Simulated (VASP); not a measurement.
# NbWS4 (P-6m2) in VASP: further runs, part 2 of 2

VASP 6.6.1. The steps go on from the part before.

### Step 3. Single point, PBE

This run uses another cell than the first one, of 16.73 Å³/atom.

INCAR

```
SYSTEM = NbWS4
  ALGO = Normal
  EDIFF = 1E-6
  ENCUT = 500
  GGA = PE
  GGA_COMPAT = .False.
  ISIF = 2
  ISMEAR = 0
  LASPH = .True.
  LCHARG = .False.
  LREAL = .False.
  LWAVE = .False.
  NBANDS = 34
  NELM = 120
  PREC = Accurate
  SIGMA = 0.15
```

KPOINTS

```
k-points
0
Gamma
  3 3 3
  0 0 0
```

POSCAR

```
NbWS4
1.0
    5.1433256425     -0.0000000026      0.0000000000
   -2.5716628190      4.4542506677      0.0000000000
    0.0000000000      0.0000000000      4.3808158185
Nb W S
1 1 4
Direct
    0.3333333333      0.6666666667      0.0000000000
    0.0000000000      0.0000000000      0.0000000000
    0.6666666667      0.3333333333      0.0000000000
    0.0150388002      0.5075194001      0.5000000000
    0.4924805999      0.5075194001      0.5000000000
    0.4924805999      0.9849611998      0.5000000000
```

Potentials or basis: VASP PAW PBE potentials, release 64 (Nb_sv, W_sv, S).

Started as:

```bash
$ cat potpaw_PBE.64/Nb_sv/POTCAR potpaw_PBE.64/W_sv/POTCAR potpaw_PBE.64/S/POTCAR > POTCAR
$ mpirun -np 1 vasp_std > vasp.out
```

OUTCAR:

```text
SYSTEM = NbWS4
   EDIFF = 1E-6
   ENCUT = 500
   GGA = PE
   ISIF = 2
   ISMEAR = 0
   LASPH = .True.
   LREAL = .False.
   NELM = 120
   PREC = Accurate

 ion  position               nearest neighbor table
   1  0.333  0.667  0.000-   4 2.61   4 2.61   6 2.61   6 2.61   5 2.61   5 2.61   2 2.97   2 2.97
                             2 2.97
   2  0.000  0.000  0.000-   1 2.97   3 2.97   3 2.97   1 2.97   3 2.97   1 2.97
   3  0.667  0.333  0.000-   4 2.68   4 2.68   6 2.68   6 2.68   5 2.68   5 2.68   2 2.97   2 2.97
                             2 2.97
   4  0.015  0.508  0.500-   5 2.46   6 2.46   1 2.61   1 2.61   3 2.68   3 2.68   5 2.69   6 2.69

   5  0.492  0.508  0.500-   4 2.46   6 2.46   1 2.61   1 2.61   3 2.68   3 2.68   4 2.69   6 2.69

   6  0.492  0.985  0.500-   4 2.46   5 2.46   1 2.61   1 2.61   3 2.68   3 2.68   4 2.69   5 2.69

  LATTYP: Found a hexagonal cell.
 ALAT       =     5.1433256425
 C/A-ratio  =     0.8517477063

  Lattice vectors:

 A1 = (   5.1433256425,  -0.0000000026,   0.0000000000)
 A2 = (  -2.5716628190,   4.4542506677,   0.0000000000)
[... 168 lines left out ...]
 val. band max:        8.9230597987   @ k =   0.3333   0.0000   0.3333
 cond. band min:       8.9400390413   @ k =   0.3333   0.0000   0.0000
 fundamental gap:      0.0169792426
 Fermi energy:         8.9323781154

 k-point     1 :       0.0000    0.0000    0.0000
  band No.  band energies     occupation
      1     -65.6370      2.00000
      2     -46.1281      2.00000
      3     -29.9487      2.00000
      4     -29.6686      2.00000
      5     -29.6686      2.00000
      6     -22.3857      2.00000
[... 211 lines left out ...]
     33      12.3289      0.00000
     34      12.5155      0.00000

------------------------ aborting loop because EDIFF is reached ----------------------------------------

  FORCE on cell =-STRESS in cart. coord.  units (eV):
  Direction    XX          YY          ZZ          XY          YZ          ZX
  --------------------------------------------------------------------------------------
  -------------------------------------------------------------------------------------
  Total       -0.2087363     -0.2087363     -0.1419421      0.0000000      0.0000000      0.0000000
  in kB       -3.3322292     -3.3322292     -2.2659393      0.0000000      0.0000000      0.0000000
  external PRESSURE =      -2.9767992 kB  Pullay stress =       0.0000000 kB

 VOLUME and BASIS-vectors are now :
 -----------------------------------------------------------------------------
  energy-cutoff  :      500.00
  volume of cell :      100.36
      direct lattice vectors                 reciprocal lattice vectors
     5.143325642 -0.000000003  0.000000000     0.194426733  0.112252326  0.000000000
    -2.571662819  4.454250668  0.000000000     0.000000000  0.224504653  0.000000000
     0.000000000  0.000000000  4.380815819     0.000000000  0.000000000  0.228267985

 POSITION                                       TOTAL-FORCE (eV/Angst)
 -----------------------------------------------------------------------------------
      0.00000      2.96950      0.00000        -0.000000     -0.000000      0.000000
      0.00000      0.00000      0.00000        -0.000000     -0.000000      0.000000
      2.57166      1.48475      0.00000        -0.000000     -0.000000      0.000000
     -1.22782      2.26062      2.19041         0.043788      0.025281      0.000000
      1.22782      2.26062      2.19041        -0.043788      0.025281      0.000000
      0.00000      4.38726      2.19041        -0.000000     -0.050562     -0.000000
 -----------------------------------------------------------------------------------
    total drift:                               -0.000000      0.000000     -0.000000

  FREE ENERGIE OF THE ION-ELECTRON SYSTEM (eV)
  ---------------------------------------------------
  free  energy   TOTEN  =       -33.2237919217 eV

  energy  without entropy=      -33.1082786865  energy(sigma->0) =      -33.16603530
```

Run time: 26 s. Hardware: 1 thread of Intel Xeon 8481C, shared host; peak memory 0.22 GiB.

What came out:

- Free energy: -33.2238 eV
- Pressure: -0.3 GPa
- Largest force: 0.051 eV/Å
- Band gap on the k mesh: zero (an odd number of electrons rules out a gap without spin polarisation)

Forces on the atoms (eV/Å):
```
Nb   0.000  0.000  0.000
W    0.000  0.000  0.000
S    0.000  0.000  0.000
S    0.044  0.025  0.000
S   -0.044  0.025  0.000
S    0.000 -0.051  0.000
```

Caveat: the k points lie up to 0.48 Å⁻¹ apart, too coarse for converged energies and pressures of a metal; spin-orbit coupling is left out, which moves the levels of the heavy elements; an odd number of electrons without spin polarisation forces a metal; a magnetic or distorted state may lie lower.

### Step 4. Single point, PBE

This run uses another cell than the first one, of 20.97 Å³/atom.

INCAR

```
SYSTEM = NbWS4
PREC = Accurate
ENCUT = 500
EDIFF = 1E-6
ISMEAR = 0
SIGMA = 0.15
LREAL = .False.
LASPH = .True.
NELM = 120
ALGO = Normal
ISIF = 2
LWAVE = .False.
LCHARG = .False.
GGA = PE
NBANDS = 34
GGA_COMPAT = .False.
```

KPOINTS

```
Automatic mesh
0
Gamma
  4 4 1
  0 0 0
```

POSCAR

```
NbWS4
1.0
    3.2608004592      0.0000000000      0.0000000000
   -1.6304002296      2.8239360343      0.0000000000
    0.0000000000      0.0000000000     13.6612994502
Nb W S
1 1 4
Direct
    0.3333333333      0.6666666667      0.0000000000
    0.6666666667      0.3333333333      0.5000000000
    0.6666666667      0.3333333333      0.1172550317
    0.6666666667      0.3333333333      0.8827449683
    0.3333333333      0.6666666667      0.3870157302
    0.3333333333      0.6666666667      0.6129842698
```

Potentials or basis: VASP PAW PBE potentials, release 64 (Nb_sv, W_sv, S).

Started as:

```bash
$ cat potpaw_PBE.64/Nb_sv/POTCAR potpaw_PBE.64/W_sv/POTCAR potpaw_PBE.64/S/POTCAR > POTCAR
$ mpirun -np 1 vasp_std > vasp.out
```

OUTCAR:

```text
SYSTEM = NbWS4
   PREC = Accurate
   ENCUT = 500
   EDIFF = 1E-6
   ISMEAR = 0
   LREAL = .False.
   LASPH = .True.
   NELM = 120
   ISIF = 2
   GGA = PE

 ion  position               nearest neighbor table
   1  0.333  0.667  0.000-   3 2.47   4 2.47   3 2.47   4 2.47   3 2.47   4 2.47
   2  0.667  0.333  0.500-   5 2.43   6 2.43   5 2.43   6 2.43   5 2.43   6 2.43
   3  0.667  0.333  0.117-   1 2.47   1 2.47   1 2.47
   4  0.667  0.333  0.883-   1 2.47   1 2.47   1 2.47
   5  0.333  0.667  0.387-   2 2.43   2 2.43   2 2.43
   6  0.333  0.667  0.613-   2 2.43   2 2.43   2 2.43

  LATTYP: Found a hexagonal cell.
 ALAT       =     3.2608004592
 C/A-ratio  =     4.1895539519

  Lattice vectors:

 A1 = (   3.2608004592,   0.0000000000,   0.0000000000)
 A2 = (  -1.6304002296,   2.8239360343,   0.0000000000)
 A3 = (   0.0000000000,   0.0000000000,  13.6612994502)

Analysis of symmetry for initial positions (statically):
=====================================================================
 Subroutine PRICEL returns:
[... 162 lines left out ...]
 cond. band min:       5.3270399774   @ k =   0.2500   0.2500   0.0000
 fundamental gap:      0.1803264808
 Fermi energy:         5.2198791628

 k-point     1 :       0.0000    0.0000    0.0000
  band No.  band energies     occupation
      1     -69.1644      2.00000
      2     -49.5994      2.00000
      3     -33.3464      2.00000
      4     -33.2671      2.00000
      5     -33.2671      2.00000
      6     -25.6790      2.00000
[... 137 lines left out ...]
     33       9.8177      0.00000
     34      10.4534      0.00000

------------------------ aborting loop because EDIFF is reached ----------------------------------------

  FORCE on cell =-STRESS in cart. coord.  units (eV):
  Direction    XX          YY          ZZ          XY          YZ          ZX
  --------------------------------------------------------------------------------------
  -------------------------------------------------------------------------------------
  Total       -0.2254465     -0.2254465     -0.0164916      0.0000000      0.0000000     -0.0000000
  in kB       -2.8713292     -2.8713292     -0.2100398      0.0000000      0.0000000     -0.0000000
  external PRESSURE =      -1.9842327 kB  Pullay stress =       0.0000000 kB

 VOLUME and BASIS-vectors are now :
 -----------------------------------------------------------------------------
  energy-cutoff  :      500.00
  volume of cell :      125.80
      direct lattice vectors                 reciprocal lattice vectors
     3.260800459  0.000000000  0.000000000     0.306673166  0.177057835  0.000000000
    -1.630400230  2.823936034  0.000000000     0.000000000  0.354115670  0.000000000
     0.000000000  0.000000000 13.661299450     0.000000000  0.000000000  0.073199479

 POSITION                                       TOTAL-FORCE (eV/Angst)
 -----------------------------------------------------------------------------------
     -0.00000      1.88262      0.00000         0.000000     -0.000000      0.000000
      1.63040      0.94131      6.83065        -0.000000      0.000000      0.000000
      1.63040      0.94131      1.60186        -0.000000      0.000000     -0.019150
      1.63040      0.94131     12.05944         0.000000      0.000000      0.019150
     -0.00000      1.88262      5.28714         0.000000      0.000000      0.026516
     -0.00000      1.88262      8.37416         0.000000      0.000000     -0.026516
 -----------------------------------------------------------------------------------
    total drift:                                0.000000     -0.000000      0.000000

  FREE ENERGIE OF THE ION-ELECTRON SYSTEM (eV)
  ---------------------------------------------------
  free  energy   TOTEN  =       -45.2161352261 eV

  energy  without entropy=      -45.1618341950  energy(sigma->0) =      -45.18898471
```

OSZICAR:

```text
N       E                     dE             d eps       ncg     rms          rms(c)
DAV:   1     0.470988845796E+03    0.47099E+03   -0.25813E+04   288   0.138E+03
DAV:   2    -0.114810027756E+02   -0.48247E+03   -0.46658E+03   340   0.432E+02
DAV:   3    -0.463283391645E+02   -0.34847E+02   -0.34217E+02   424   0.103E+02
DAV:   4    -0.484023361063E+02   -0.20740E+01   -0.20657E+01   456   0.228E+01
DAV:   5    -0.484524782579E+02   -0.50142E-01   -0.50102E-01   408   0.231E+00    0.270E+01
DAV:   6    -0.456067310484E+02    0.28457E+01   -0.10690E+01   358   0.221E+01    0.130E+01
DAV:   7    -0.453097973226E+02    0.29693E+00   -0.28709E+00   358   0.937E+00    0.624E+00
DAV:   8    -0.452190555156E+02    0.90742E-01   -0.46296E-01   368   0.425E+00    0.189E+00
DAV:   9    -0.452185544844E+02    0.50103E-03   -0.70762E-02   388   0.144E+00    0.109E+00
DAV:  10    -0.452170301608E+02    0.15243E-02   -0.14544E-02   374   0.752E-01    0.481E-01
DAV:  11    -0.452161528211E+02    0.87734E-03   -0.60088E-03   326   0.499E-01    0.139E-01
DAV:  12    -0.452160857101E+02    0.67111E-04   -0.80603E-04   362   0.170E-01    0.545E-02
DAV:  13    -0.452161130516E+02   -0.27342E-04   -0.11775E-04   400   0.520E-02    0.319E-02
DAV:  14    -0.452161327236E+02   -0.19672E-04   -0.51413E-05   308   0.471E-02    0.851E-03
DAV:  15    -0.452161345539E+02   -0.18303E-05   -0.51110E-06   374   0.117E-02    0.440E-03
DAV:  16    -0.452161352261E+02   -0.67222E-06   -0.54837E-07   204   0.451E-03
   1 F= -.45216135E+02 E0= -.45188985E+02  d E =-.543010E-01
```

Wall time 24 s (1 thread of Intel Xeon 8481C, shared host); peak memory 0.23 GiB.

What came out:

```yaml
Free_energy: -45.2161 eV
Pressure: -0.2 GPa
Largest_force: 0.027 eV/Å
Band_gap_on_the_k_mesh: zero (an odd number of electrons rules out a gap without spin polarisation)
```

Forces on the atoms (eV/Å):
```
Nb   0.000  0.000  0.000
W    0.000  0.000  0.000
S    0.000  0.000 -0.019
S    0.000  0.000  0.019
S    0.000  0.000  0.027
S    0.000  0.000 -0.027
```

Caveat: the k points lie up to 0.56 Å⁻¹ apart, too coarse for converged energies and pressures of a metal; spin-orbit coupling is left out, which moves the levels of the heavy elements; this functional lacks dispersion, which binds layers or chains, so the pressure and a relaxed spacing across them are unreliable; an odd number of electrons without spin polarisation forces a metal; a magnetic or distorted state may lie lower.

### Step 5. Overview

| cell | k mesh | smearing | gap on the mesh (eV) | pressure (GPa) | largest force (eV/Å) |
| --- | --- | --- | --- | --- | --- |
| a = 3.267, b = 3.267, c = 13.662 Å, angles 90.0, 90.0, 120.0°, 6 atoms, atomic positions A | 6 × 6 × 2 | gaussian 0.1 eV | none | -0.2 | 0.03 |
| a = 5.143, b = 5.143, c = 4.381 Å, angles 90.0, 90.0, 120.0°, 6 atoms, atomic positions B | 3 × 3 × 3 | gaussian 0.15 eV | none | -0.3 | 0.05 |
| a = 3.261, b = 3.261, c = 13.661 Å, angles 90.0, 90.0, 120.0°, 6 atoms, atomic positions C | 4 × 4 × 1 | gaussian 0.15 eV | none | -0.2 | 0.03 |

Alike in all rows: task single point; level PBE; potentials or basis VASP PAW PBE potentials, release 64 (Nb_sv, W_sv, S); no spin polarisation; cutoff (eV) 500.

Caveats: all runs use coarse meshes; spin-orbit coupling is left out, which moves the levels of the heavy elements; an odd number of electrons without spin polarisation forces a metal; a magnetic or distorted state may lie lower; this functional lacks dispersion, which binds layers or chains, so the pressure and a relaxed spacing across them are unreliable (at least some runs).

Total energies depend on the potentials used, so only differences within one code and one set of settings carry meaning.

The gap in the log of VASP goes by the Fermi energy; the results here count the filled bands.